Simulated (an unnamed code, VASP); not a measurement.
**ScAl4: VASP beside the unnamed code**

File INCAR:

```
PREC = Accurate
ENCUT = 600
EDIFF = 1E-7
ISMEAR = 0
SIGMA = 0.1
LREAL = False
LASPH = True
NELM = 60
ALGO = Normal
ISIF = 3
LWAVE = False
LCHARG = False
GGA = PE
IBRION = 2
NSW = 90
EDIFFG = -0.04
```

The input KPOINTS:

```
Automatic mesh
0
Gamma
  6 6 1
```

Contents of POSCAR:

```
ScAl4
1.0
    2.8706007700      0.0000000000      0.0000000000
   -1.4353003800      2.4860131900      0.0000000000
    0.0000000000      0.0000000000     22.6825739300
Sc Al
2 8
Direct
    0.3333333300      0.6666666700      0.7500000000
    0.6666666700      0.3333333300      0.2500000000
    0.3333333300      0.6666666700      0.9500000000
    0.3333333300      0.6666666700      0.1500000000
    0.3333333300      0.6666666700      0.3500000000
    0.3333333300      0.6666666700      0.5500000000
    0.6666666700      0.3333333300      0.0500000000
    0.6666666700      0.3333333300      0.4500000000
    0.6666666700      0.3333333300      0.6500000000
    0.6666666700      0.3333333300      0.8500000000
```

Input for the unnamed code:

```yaml
crystal:
  lattice:
    - [2.87060077, 0.0, 0.0]
    - [-1.43530038, 2.48601319, 0.0]
    - [0.0, 0.0, 22.68257393]
  atoms:
    - { symbol: Sc, position: [0.33333333, 0.66666667, 0.75] }
    - { symbol: Sc, position: [0.66666667, 0.33333333, 0.25] }
    - { symbol: Al, position: [0.33333333, 0.66666667, 0.95] }
    - { symbol: Al, position: [0.33333333, 0.66666667, 0.15] }
    - { symbol: Al, position: [0.33333333, 0.66666667, 0.35] }
    - { symbol: Al, position: [0.33333333, 0.66666667, 0.55] }
    - { symbol: Al, position: [0.66666667, 0.33333333, 0.05] }
    - { symbol: Al, position: [0.66666667, 0.33333333, 0.45] }
    - { symbol: Al, position: [0.66666667, 0.33333333, 0.65] }
    - { symbol: Al, position: [0.66666667, 0.33333333, 0.85] }
basis:
  ecutwfc: 420
kpoints:
  mp_grid: { grid: [6, 6, 1] }
hamiltonian:
  xc: pbe
scf:
  occupations: { method: gaussian, width: 0.1 }
  lower_state_search: "off"
output:
  forces: true
  stress: true
  eigenvalues: true
relax:
  adjacent_minimum: "off"
  f_tol: 0.04
  max_steps: 70
  cell: { stress_tol: 0.4 }
```

Alike in both runs: task relaxation of cell and atoms; functional PBE; k mesh 6 × 6 × 1; occupations gaussian, width 0.1 eV; no spin polarisation.

|  | VASP | unnamed code |
| --- | --- | --- |
| version | VASP 6.6.1 | unnamed code |
| potentials or method | VASP PAW PBE potentials, release 64 (Sc_sv, Al) | scalar-relativistic, plane waves, PAW |
| plane-wave cutoff (eV) | 600 | 420 |
| valence electrons in the cell | 46 | 46 |

|  | VASP | unnamed code | unnamed code less VASP |
| --- | --- | --- | --- |
| gap on the k mesh at the Fermi level, each at its own relaxed structure (eV) | none | none | - |
| relaxed volume (Å³/atom) | 18.22 | 18.22 | -0.008 |
| relaxed length of the cell vector where the two differ most in proportion (Å) | 3.016 | 3.016 | -0.0005 |

A gap of «none» marks a metal or a gap that the smearing closes.

The k mesh is coarse, so the values compare programs but aren't converged.

Run times:

- unnamed code: 16 s of wall time on 1 thread of an Arm Neoverse V2, started by `dft run input.yaml --threads 1 --pin off --max-ram 2560MiB --backend cpu --events-out ev --progress --plain --runs-dir out`.

Each run was timed once on a host shared with other jobs, which can slow it. The unnamed code's time covers its whole relaxation, of 5 steps. The unnamed code was a development build.
